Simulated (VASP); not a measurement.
# BeAl15O23 (a cell with a defect) in VASP: further runs

BeAl15O23 (a cell with a defect) is run at these levels: PBE; tasks: single point.

Program: VASP 6.6.1. These are calculated values, not measurements. Logs are shortened: lines on timing, memory, paths and dates and some standing lists are left out, and cuts for length are marked.

### 1 The cell of the first run

The cell holds a defect, 39 atoms: a = 5.181 Å, b = 10.361 Å, c = 10.361 Å, α = 55.29°, β = 55.29°, γ = 55.29°.

### 2 Single point, PBE, collinear spin

Contents of INCAR:

```
SYSTEM = BeAl15O23
PREC = Accurate
ENCUT = 520
EDIFF = 1E-6
ISMEAR = -1
SIGMA = 0.01
LREAL = Auto
LASPH = .True.
NELM = 200
ALGO = Normal
ISIF = 2
LWAVE = .False.
LCHARG = .False.
ISPIN = 2
MAGMOM = 0.02 0 0 0 0 0.02 0.02 0 0 0 0 0 0 0 0 0 0.01 0.01 0.01 0 0.01 0 0.03 0.01 0.01 0 0 0.02 0 0 0 0 0 0 0 0 0 0 0.04
LORBIT = 11
NUPDOWN = 1.0
GGA = PE
NBANDS = 122
GGA_COMPAT = .False.
```

Contents of KPOINTS:

```
regular mesh
0
Gamma
  1 1 1
  0 0 0
```

Contents of POSCAR:

```
BeAl15O23
1.0
    2.4039417600      1.3879164200      4.3742070900
   -4.8078835200      2.7758328500      8.7484141900
    0.0000000000     -5.5516656900      8.7484141900
Al Be O
15 1 23
Direct
    0.6868527293      0.3239041207      0.3239767427
    0.1526376080      0.0715770166      0.0752272650
    0.3654789498      0.1749378922      0.1724097398
    0.6521587789      0.3266037554      0.8142182796
    0.8505529736      0.4228682379      0.9287893318
    0.1361384892      0.0704575563      0.5752820571
    0.3606854805      0.1675867825      0.6827918466
    0.6478645260      0.8259643714      0.3237028459
    0.8524692885      0.9291195051      0.4247036164
    0.1480885784      0.5642077998      0.0824261218
    0.3521807451      0.6733611245      0.1776339327
    0.6493588648      0.8195421739      0.8253112016
    0.8571449812      0.9213873759      0.9271744900
    0.1403801725      0.5711186250      0.5773310416
    0.3530705804      0.6738608932      0.6767812291
    0.7567608559      0.4886321023      0.4204428476
    0.4474312800      0.0251389474      0.3782726205
    0.9515125926      0.1279475595      0.2711133386
    0.0754805965      0.3653871923      0.2218099734
    0.7607177451      0.2135981618      0.0315970368
    0.5560979334      0.4733304039      0.1265375780
    0.4492377953      0.0190893383      0.8805415591
    0.9498533631      0.1292892834      0.7676681342
    0.0585953474      0.3688896328      0.7210527831
    0.7469563677      0.2132324184      0.5302558024
    0.2586301618      0.2834245723      0.9585877450
    0.5569481698      0.4805617036      0.6136336669
    0.4462078469      0.5249071572      0.3788184607
    0.9352102514      0.6270920263      0.2786982973
    0.0575322896      0.8698971119      0.2267675501
    0.7534584330      0.7114551743      0.0365439338
    0.2480209295      0.7876502523      0.4651375280
    0.5616704645      0.9759462270      0.1197910937
    0.4482235012      0.5210027961      0.8787107475
    0.9451958143      0.6254878194      0.7742501577
    0.0538385148      0.8683042759      0.7279982974
    0.7486151822      0.7152428867      0.5352789681
    0.2517573573      0.7817077625      0.9676172583
    0.5502755476      0.9755842434      0.6216456803
```

Potentials or basis: VASP PAW PBE potentials, release 64 (Al, Be, O).

On the command line:

```bash
$ cat potpaw_PBE.64/Al/POTCAR potpaw_PBE.64/Be/POTCAR potpaw_PBE.64/O/POTCAR > POTCAR
$ mpirun -np 1 vasp_gam > vasp.out
```

OUTCAR:

```text
SYSTEM = BeAl15O23
   PREC = Accurate
   ENCUT = 520
   EDIFF = 1E-6
   ISMEAR = -1
   LREAL = Auto
   LASPH = .True.
   NELM = 200
   ISIF = 2
   ISPIN = 2
   LORBIT = 11
   NUPDOWN = 1.0
   GGA = PE

 ion  position               nearest neighbor table
   1  0.687  0.324  0.324-  19 1.84  25 1.88  18 1.88  28 1.95  21 1.95  16 2.66   3 2.74  11 2.83
                             7 2.90   9 3.27   5 3.29  10 3.32   6 3.35
   2  0.153  0.072  0.075-  20 1.84  22 1.87  30 1.91  18 1.95  33 1.97  26 2.04   3 2.69   9 2.80
                             5 2.82  13 2.82   7 3.21   3 3.22  11 3.26
   3  0.365  0.175  0.172-  19 1.82  20 1.83  17 1.91  33 1.96  18 2.00  26 2.08   2 2.69   1 2.74
                             8 2.79   4 2.86  10 3.19   2 3.22   6 3.27
   4  0.652  0.327  0.814-  26 1.84  23 1.86  27 1.90  24 1.95  34 1.98  20 2.11   5 2.71  15 2.78
                             7 2.83   3 2.86   5 3.27  13 3.30
   5  0.851  0.423  0.929-  26 1.85  21 1.88  35 1.91  34 1.97  20 2.00  24 2.04   4 2.71  14 2.81
                            10 2.81   2 2.82  12 3.24   4 3.27   1 3.29
   6  0.136  0.070  0.575-  25 1.83  17 1.86  36 1.88  23 1.95  39 2.01   7 2.77  13 2.81   9 2.86
                             7 3.16  15 3.23   3 3.27   1 3.35
   7  0.361  0.168  0.683-  25 1.83  22 1.86  24 1.86  39 1.96  23 1.97   6 2.77  12 2.78   4 2.83
                             1 2.90   6 3.16   2 3.21  14 3.28
   8  0.648  0.826  0.324-  32 1.85  29 1.87  33 1.90  30 1.97  17 1.97  37 2.04   9 2.68   3 2.79
                            16 2.82  11 2.82  15 2.83  13 3.25   9 3.25
   9  0.852  0.929  0.425-  32 1.84  39 1.86  18 1.89  17 1.96  30 1.98  37 2.07   8 2.68   2 2.80
                             6 2.86  14 2.86   8 3.25  12 3.26   1 3.27
  10  0.148  0.564  0.082-  19 1.83  31 1.86  34 1.90  21 1.98  29 1.98  38 2.09  11 2.68  16 2.75
                             5 2.81  13 2.86   3 3.19  11 3.25  15 3.31   1 3.32
  11  0.352  0.673  0.178-  31 1.85  30 1.87  28 1.90  21 1.95  29 2.01  38 2.03  10 2.68  12 2.82
                             8 2.82   1 2.83  10 3.25   2 3.26  14 3.26
  12  0.649  0.820  0.825-  38 1.84  35 1.86  39 1.93  36 1.97  22 1.98  31 2.05  13 2.69   7 2.78
                            15 2.82  11 2.82  13 3.24   5 3.24   9 3.26
  13  0.857  0.921  0.927-  38 1.83  33 1.86  23 1.96  36 1.96  22 1.97  31 2.03  12 2.69   6 2.81
                             2 2.82  10 2.86  12 3.24   8 3.25   4 3.30
  14  0.140  0.571  0.577-  37 1.83  28 1.88  24 1.88  35 1.95  27 1.97  32 2.10  16 2.48  15 2.70
                             5 2.81   9 2.86  15 3.22  11 3.26   7 3.28
  15  0.353  0.674  0.677-  37 1.84  36 1.86  34 1.91  27 1.96  35 1.98  32 2.04  14 2.70   4 2.78
                            12 2.82   8 2.83  14 3.22   6 3.23  10 3.31
  16  0.757  0.489  0.420-  27 1.62  29 1.62  28 1.68  14 2.48   1 2.66  10 2.75   8 2.82
  17  0.447  0.025  0.378-   6 1.86   3 1.91   9 1.96   8 1.97
  18  0.952  0.128  0.271-   1 1.88   9 1.89   2 1.95   3 2.00
  19  0.075  0.365  0.222-   3 1.82  10 1.83   1 1.84
  20  0.761  0.214  0.032-   3 1.83   2 1.84   5 2.00   4 2.11
  21  0.556  0.473  0.127-   5 1.88  11 1.95   1 1.95  10 1.98
  22  0.449  0.019  0.881-   7 1.86   2 1.87  13 1.97  12 1.98
  23  0.950  0.129  0.768-   4 1.86   6 1.95  13 1.96   7 1.97
  24  0.059  0.369  0.721-   7 1.86  14 1.88   4 1.95   5 2.04
  25  0.747  0.213  0.530-   7 1.83   6 1.83   1 1.88
  26  0.259  0.283  0.959-   4 1.84   5 1.85   2 2.04   3 2.08
  27  0.557  0.481  0.614-  16 1.62   4 1.90  15 1.96  14 1.97
  28  0.446  0.525  0.379-  16 1.68  14 1.88  11 1.90   1 1.95
  29  0.935  0.627  0.279-  16 1.62   8 1.87  10 1.98  11 2.01
  30  0.058  0.870  0.227-  11 1.87   2 1.91   8 1.97   9 1.98
  31  0.753  0.711  0.037-  11 1.85  10 1.86  13 2.03  12 2.05
  32  0.248  0.788  0.465-   9 1.84   8 1.85  15 2.04  14 2.10
  33  0.562  0.976  0.120-  13 1.86   8 1.90   3 1.96   2 1.97
  34  0.448  0.521  0.879-  10 1.90  15 1.91   5 1.97   4 1.98
  35  0.945  0.625  0.774-  12 1.86   5 1.91  14 1.95  15 1.98
  36  0.054  0.868  0.728-  15 1.86   6 1.88  13 1.96  12 1.97
  37  0.749  0.715  0.535-  14 1.83  15 1.84   8 2.04   9 2.07
  38  0.252  0.782  0.968-  13 1.83  12 1.84  11 2.03  10 2.09
  39  0.550  0.976  0.622-   9 1.86  12 1.93   7 1.96   6 2.01

  LATTYP: Found a base centered monoclinic cell.
 ALAT       =    14.1357249055
 B/A-ratio  =     0.6802457681
 C/A-ratio  =     0.3664920511
 COS(beta)  =    -0.1016821385

  Lattice vectors:

 A1 = (   7.2118252800,  -1.3879164300,  -4.3742071000)
 A2 = (   2.4039417600,   6.9395821100,  -4.3742071000)
 A3 = (   2.4039417600,   1.3879164200,   4.3742070900)

Analysis of symmetry for initial positions (statically):
=====================================================================
 Subroutine PRICEL returns:
 Original cell was already a primitive cell.

 Routine SETGRP: Setting up the symmetry group for a
[... 37 lines left out ...]
     AMIX     =   0.40;   BMIX     =  1.00
     AMIX_MAG =   1.60;   BMIX_MAG =  1.00
  volume/ion in A,a.u.               =       8.98        60.61
  Fermi-wavevector in a.u.,A,eV,Ry     =   1.323324  2.500719 23.826331  1.751186
  Thomas-Fermi vector in A             =   2.452940
   LORBIT       =     11    0 simple, 1 ext, 2 COOP (PROOUT), +10 PAW based schemes
   GGA     = PE    functional components
   LHFCALC =     F    Hartree Fock is set to
   AEXX    =    0.0000 exact exchange contribution
   IVDW    =     0    specifies the selected vdW correction
   LEPSILON=     F    determine dielectric tensor
   LRPA    =     F    only Hartree local field effects (RPA)
 spin polarized calculation
  energy-cutoff  :      520.00
  volume of cell :      350.27
 maximum number of plane-waves:      4692
 NGX is ok and might be reduce to    40
   NGX = 19   NGY = 39   NGZ = 39

 number of electron     185.0000003 magnetization       1.0002061

 Free energy of the ion-electron system (eV)
  ---------------------------------------------------
  ext. energy  EPLUGINS =         0.00000000
  ---------------------------------------------------
  free energy    TOTEN  =      -285.42309623 eV

  energy without entropy =     -285.42309623  energy(sigma->0) =     -285.42309623

 E-fermi :   5.8149     XC(G=0): -11.3283

 val. band max:        8.1938008211   @ k =   0.0000   0.0000   0.0000
 cond. band min:       9.5908173201   @ k =   0.0000   0.0000   0.0000
 fundamental gap:      1.3970164990
 Fermi energy:         8.4358384528

 spin component 1

 k-point     1 :       0.0000    0.0000    0.0000
  band No.  band energies     occupation
      1     -13.5530      1.00000
      2     -12.6231      1.00000
      3     -12.5841      1.00000
      4     -12.4474      1.00000
      5     -12.4257      1.00000
      6     -12.1181      1.00000
[... 96 lines left out ...]
    103      14.7393      0.00000
    104      14.8540      0.00000
 Fermi energy:         5.8149176666

 spin component 2

 k-point     1 :       0.0000    0.0000    0.0000
  band No.  band energies     occupation
      1     -13.5400      1.00000
      2     -12.6056      1.00000
      3     -12.5728      1.00000
      4     -12.4387      1.00000
      5     -12.4142      1.00000
      6     -12.0910      1.00000
[... 96 lines left out ...]
    103      14.7904      0.00000
    104      14.8958      0.00000
 [bands above 104 left out]

------------------------ aborting loop because EDIFF is reached ----------------------------------------

  FORCE on cell =-STRESS in cart. coord.  units (eV):
  Direction    XX          YY          ZZ          XY          YZ          ZX
  --------------------------------------------------------------------------------------
  -------------------------------------------------------------------------------------
  Total        1.5855120      3.4998958     -1.8878116     -4.0347062      1.8539499     -1.3278028
  in kB        7.2524089     16.0091349     -8.6351798    -18.4554507      8.4802907     -6.0736018
  external PRESSURE =       4.8754546 kB  Pullay stress =       0.0000000 kB

 VOLUME and BASIS-vectors are now :
 -----------------------------------------------------------------------------
  energy-cutoff  :      520.00
  volume of cell :      350.27
      direct lattice vectors                 reciprocal lattice vectors
     2.403941760  1.387916420  4.374207090     0.207991728  0.120084080  0.076204287
    -4.807883520  2.775832850  8.748414190    -0.103995864  0.060042040  0.038102144
     0.000000000 -5.551665690  8.748414190    -0.000000000 -0.120084080  0.038102144

 POSITION                                       TOTAL-FORCE (eV/Angst)
 -----------------------------------------------------------------------------------
      0.09386      0.05379      8.67237        -0.000907     -0.008963     -0.005928
      0.02280     -0.00710      1.95197         0.001059      0.010930     -0.011188
      0.03751      0.03569      4.63742         0.007454     -0.001626      0.005135
     -0.00252     -2.70853     12.83306         0.002104      0.003523     -0.008083
      0.01158     -2.80202     15.54536        -0.001156     -0.000607      0.005679
     -0.01148     -2.80925      6.24470        -0.003707     -0.004707     -0.002834
[... 31 lines left out ...]
     -3.15315     -2.85258     16.40506         0.004925     -0.005243      0.002560
     -3.36767      0.02063     16.38025         0.015875     -0.002601     -0.000862
 -----------------------------------------------------------------------------------
    total drift:                               -0.000233      0.003372      0.003457

  FREE ENERGIE OF THE ION-ELECTRON SYSTEM (eV)
  ---------------------------------------------------
  free  energy   TOTEN  =      -285.4230962332 eV

  energy  without entropy=     -285.4230962332  energy(sigma->0) =     -285.42309623

 total charge

# of ion       s       p       d       tot
------------------------------------------
    1        0.320   0.381   0.000   0.700
    2        0.309   0.389   0.000   0.697
    3        0.312   0.392   0.000   0.704
    4        0.306   0.382   0.000   0.688
    5        0.308   0.378   0.000   0.686
    6        0.325   0.376   0.000   0.701
[... 31 lines left out ...]
   38        1.540   3.640   0.000   5.180
   39        1.548   3.610   0.000   5.159
--------------------------------------------------
tot         40.581  89.914   0.000 130.496

 magnetization (x)

# of ion       s       p       d       tot
------------------------------------------
    1        0.021   0.023   0.000   0.044
    2        0.001   0.000   0.000   0.001
    3        0.001   0.000   0.000   0.001
    4        0.000  -0.000   0.000   0.000
    5        0.003   0.000   0.000   0.004
    6        0.020   0.016   0.000   0.036
[... 31 lines left out ...]
   38        0.002  -0.000   0.000   0.002
   39        0.007   0.026   0.000   0.034
--------------------------------------------------
tot          0.148   0.161   0.000   0.309
```

Wall time 5.9 min (1 thread of Intel Xeon 8481C, shared host); peak memory 0.73 GiB.

Results:

```
Free energy                                           : -285.4231 eV
Pressure                                              : 0.5 GPa
Largest force                                         : 0.035 eV/Å
Net moment                                            : 1.00 μB per cell
Site moments                                          : Al +0.04, +0.00, +0.03, -0.00, +0.01 (each value once); Be +0.01; O +0.01, +0.00, +0.03, +0.02 (each value once) μB
Valence electrons inside the program's atomic spheres : Al 0.70, 0.69, 0.72 (each value once); Be 1.07; O 5.17, 5.19, 5.18, 5.16, 5.15 (each value once)
```

Forces in eV/Å, atoms in the order of the input:
```
Al  -0.001 -0.009 -0.006
Al   0.001  0.011 -0.011
Al   0.007 -0.002  0.005
Al   0.002  0.004 -0.008
Al  -0.001 -0.001  0.006
Al  -0.004 -0.005 -0.003
Al  -0.006 -0.005  0.008
Al   0.000  0.002  0.001
Al  -0.003 -0.010  0.008
Al   0.009 -0.003 -0.011
Al  -0.004 -0.002  0.002
Al  -0.003  0.003 -0.006
Al  -0.002  0.009  0.004
Al  -0.003  0.000 -0.005
Al  -0.004 -0.008  0.012
Be   0.035  0.000 -0.001
O   -0.013  0.013 -0.008
O    0.006 -0.006 -0.007
O   -0.017  0.016  0.014
O    0.002 -0.013 -0.006
O    0.007 -0.002 -0.002
O   -0.006 -0.008  0.004
O   -0.001 -0.007  0.004
O   -0.002 -0.005 -0.003
O   -0.005  0.011 -0.006
O    0.005  0.002  0.002
O   -0.005 -0.017  0.016
O   -0.017  0.009 -0.019
O    0.002  0.015  0.008
O    0.002  0.003  0.002
O   -0.003 -0.006  0.005
O    0.007 -0.007 -0.004
O    0.004 -0.004 -0.001
O   -0.009 -0.001  0.005
O    0.001 -0.002 -0.002
O    0.002  0.011  0.002
O   -0.003  0.019  0.000
O    0.005 -0.005  0.003
O    0.016 -0.003 -0.001
```

Caveat: the k points lie up to 1.22 Å⁻¹ apart, too coarse for converged energies, forces and pressures; the total moment is fixed, so each spin has its own Fermi level and the state may be an excited one.

### 3 Single point, PBE

Contents of INCAR:

```
ALGO     = Normal         # electronic algorithm
EDIFF    = 1E-6           # SCF threshold, eV
ENCUT    = 520            # plane-wave cutoff, eV
GGA      = PE             # functional
GGA_COMPAT= F            
ISIF     = 2              # what is computed and relaxed
ISMEAR   = -1             # smearing method
LASPH    = T              # aspherical terms in the spheres
LCHARG   = F              # write CHGCAR
LREAL    = Auto         
LWAVE    = F              # write WAVECAR
NBANDS   = 118            # bands
NELECT   = 184.0        
NELM     = 120            # most SCF steps
PREC     = Accurate       # precision mode
SIGMA    = 0.01           # smearing width, eV
```

Contents of KPOINTS:

```
k-points
0
Gamma
  1 1 1
```

Contents of POSCAR:

```
BeAl15O23
1.0
    2.4039417600      1.3879164200      4.3742070900
   -4.8078835200      2.7758328500      8.7484141900
    0.0000000000     -5.5516656900      8.7484141900
Al Be O
15 1 23
Direct
    0.6561909816      0.3309131547      0.3099698252
    0.1535412872      0.0732031695      0.0770513320
    0.3594483905      0.1734915151      0.1796916144
    0.6365072261      0.3284318962      0.8199920765
    0.8517088651      0.4238119538      0.9262942240
    0.2244241573      0.0530602712      0.5791799428
    0.3118391480      0.1686688429      0.6989554857
    0.6572431153      0.8262513338      0.3233390133
    0.8819711337      0.9207729807      0.4245435942
    0.1453623845      0.5614087145      0.0856536792
    0.3499452338      0.6770893986      0.1769700818
    0.6637485385      0.8132409642      0.8295401301
    0.8592846876      0.9196446473      0.9299519168
    0.1499127021      0.5665479194      0.5783712143
    0.3607579710      0.6736482151      0.6754433653
    0.7621533340      0.4966050482      0.4127922791
    0.4533109525      0.0222832206      0.3826190784
    0.9581772477      0.1254492329      0.2760146454
    0.0506761444      0.3588675750      0.2442351057
    0.7562937918      0.2118003119      0.0361372328
    0.5523261218      0.4756479270      0.1214153863
    0.4488914015      0.0232862933      0.8789575737
    0.9358776551      0.1284576415      0.7657242246
    0.0544751748      0.3674188737      0.7308596366
    0.3290168706      0.2553714935      0.4857570049
    0.2499992030      0.2838356043      0.9664323273
    0.5687465505      0.4715745659      0.6125334336
    0.4552493330      0.5215465126      0.3798522974
    0.9430397833      0.6297916128      0.2755156259
    0.0631160138      0.8703871888      0.2288871798
    0.7574329628      0.7105003096      0.0359686186
    0.2677154893      0.7813973506      0.4662278499
    0.5644341703      0.9750654011      0.1215766694
    0.4446676316      0.5199818337      0.8811218895
    0.9576170806      0.6222978734      0.7746563986
    0.0715406930      0.8702695567      0.7265058005
    0.7594822695      0.7122152876      0.5364392725
    0.2555030843      0.7848687512      0.9683117984
    0.5943756871      0.9621486286      0.6285181314
```

Potentials or basis: VASP PAW PBE potentials, release 64 (Al, Be, O).

On the command line:

```bash
$ cat potpaw_PBE.64/Al/POTCAR potpaw_PBE.64/Be/POTCAR potpaw_PBE.64/O/POTCAR > POTCAR
$ mpirun -np 1 vasp_gam > vasp.out
```

It took 89 s on 1 thread of Intel Xeon 8481C, shared host; peak memory 0.52 GiB.

Results (log left out):

```yaml
Free_energy: -293.3060 eV
Largest_force: 0.152 eV/Å
```

Forces on the atoms (eV/Å):
```
Al  -0.018 -0.017 -0.012
Al   0.010  0.002 -0.013
Al   0.010 -0.010  0.011
Al  -0.001 -0.005 -0.009
Al  -0.010 -0.004  0.024
Al  -0.013  0.030  0.019
Al  -0.016 -0.008  0.016
Al   0.013  0.003  0.007
Al   0.010  0.000  0.026
Al  -0.005 -0.012 -0.006
Al   0.021 -0.010  0.008
Al  -0.004  0.002  0.005
Al   0.001  0.012  0.019
Al   0.003 -0.003 -0.003
Al  -0.018  0.002  0.022
Be   0.066 -0.007  0.028
O    0.005  0.011 -0.024
O   -0.010 -0.021  0.003
O    0.000  0.002 -0.016
O    0.000  0.001  0.007
O    0.006 -0.004 -0.007
O    0.004  0.010 -0.001
O   -0.004 -0.024  0.006
O    0.005  0.014  0.017
O   -0.080  0.008 -0.129
O    0.000 -0.003  0.002
O    0.006 -0.026  0.013
O    0.017 -0.005 -0.031
O   -0.010  0.020  0.001
O    0.006  0.000 -0.004
O    0.004  0.004  0.002
O    0.000 -0.010 -0.008
O   -0.006  0.000 -0.007
O    0.002  0.001  0.003
O   -0.001  0.003  0.010
O    0.000  0.011  0.009
O    0.010  0.001  0.000
O   -0.005  0.010 -0.001
O    0.006  0.020  0.014
```

Levels at points of the mesh, in eV from the Fermi level:
| k point | band 90 | band 91 | band 92 | band 93 | band 94 | band 95 |
| --- | --- | --- | --- | --- | --- | --- |
| (0.00, 0.00, 0.00) | -0.59 | -0.53 | -0.24 | 3.24 | 6.01 | 7.14 |

Caveat: the k points lie up to 1.22 Å⁻¹ apart, too coarse for converged energies, forces and pressures; the cell carries a net charge on a neutralising background, which shifts energy and pressure; the cell is charged against a uniform background, so pressure and absolute levels hang on convention.
